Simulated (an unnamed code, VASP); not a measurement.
One calculation of KF, two programs

POSCAR

```
KF
1.0
    0.0000000000      2.6589605792      2.6589605792
    2.6589605792      0.0000000000      2.6589605792
    2.6589605792      2.6589605792      0.0000000000
K F
1 1
Direct
    0.0000000000      0.0000000000      0.0000000000
    0.5000000000      0.5000000000      0.5000000000
```

File INCAR.step1:

```
PREC = Accurate ; ENCUT = 520
EDIFF = 1E-5 ; ISMEAR = 0
SIGMA = 0.01 ; LREAL = False
LASPH = True ; NELM = 60
ALGO = Normal ; ISIF = 2
LWAVE = True ; LCHARG = False
NBANDS = 15 ; GGA = PE
```

Contents of INCAR.step2:

```
PREC = Accurate ; ENCUT = 520
EDIFF = 1E-6 ; ISMEAR = 0
SIGMA = 0.01 ; LREAL = False
LASPH = True ; NELM = 60
ALGO = Normal ; ISIF = 2
LWAVE = False ; LCHARG = False
GGA = PE ; LHFCALC = True
AEXX = 0.1 ; HFSCREEN = 0.1
PRECFOCK = Normal ; NBANDS = 15
ISTART = 1
```

The input KPOINTS:

```
regular mesh
0
Gamma
  4 4 4
```

Input for the unnamed code:

```yaml
crystal:
  lattice:
    - [0.0, 2.6589605792, 2.6589605792]
    - [2.6589605792, 0.0, 2.6589605792]
    - [2.6589605792, 2.6589605792, 0.0]
  atoms:
    - { symbol: K, position: [0.0, 0.0, 0.0] }
    - { symbol: F, position: [0.5, 0.5, 0.5] }
kpoints:
  mp_grid: { grid: [4, 4, 4] }
hamiltonian:
  xc: { exchange: pbe, correlation: pbe, exx: { coeff: 0.1, omega: 0.1 } }
scf:
  occupations: { method: fixed }
  n_extra_bands: 4
output:
  forces: true
  stress: true
  eigenvalues: true
```

Alike in both runs: task single point; functional PBE-based screened hybrid with a share of 0.1 of exact exchange and HFSCREEN = 0.1; k mesh 4 × 4 × 4; no spin polarisation.

|  | VASP | unnamed code |
| --- | --- | --- |
| version | VASP 6.6.1 | unnamed code |
| potentials or method | VASP PAW PBE potentials, release 64 (K_sv, F) | plane waves |
| plane-wave cutoff (eV) | 520 | 420 |
| occupations | gaussian, width 0.01 eV | fixed |
| valence electrons in the cell | 16 | 16 |

```tsv
	VASP	unnamed code	unnamed code less VASP
gap on the k mesh at the Fermi level (eV)	7.19	7.20	+0.013
pressure (GPa)	1.6	1.5	-0.05
```

VASP's potentials were made for PBE, not for PBE-based screened hybrid. The unnamed code's warnings: stress exchange threshold loose, stress scf threshold loose.

The k mesh is coarse, so the values compare programs but aren't converged.

How long it took:

- unnamed code: 2.9 s of wall time on 4 threads (processor not recorded), started by `dft run input.yaml --threads 4 --pin off --max-ram 3686MiB --backend cpu --events-out ev --progress --plain --runs-dir out`.

Each run was timed once on a host shared with other jobs, which can slow it. A run may also have computed things that aren't shown. The unnamed code was a development build. These times show the scale of the cost.
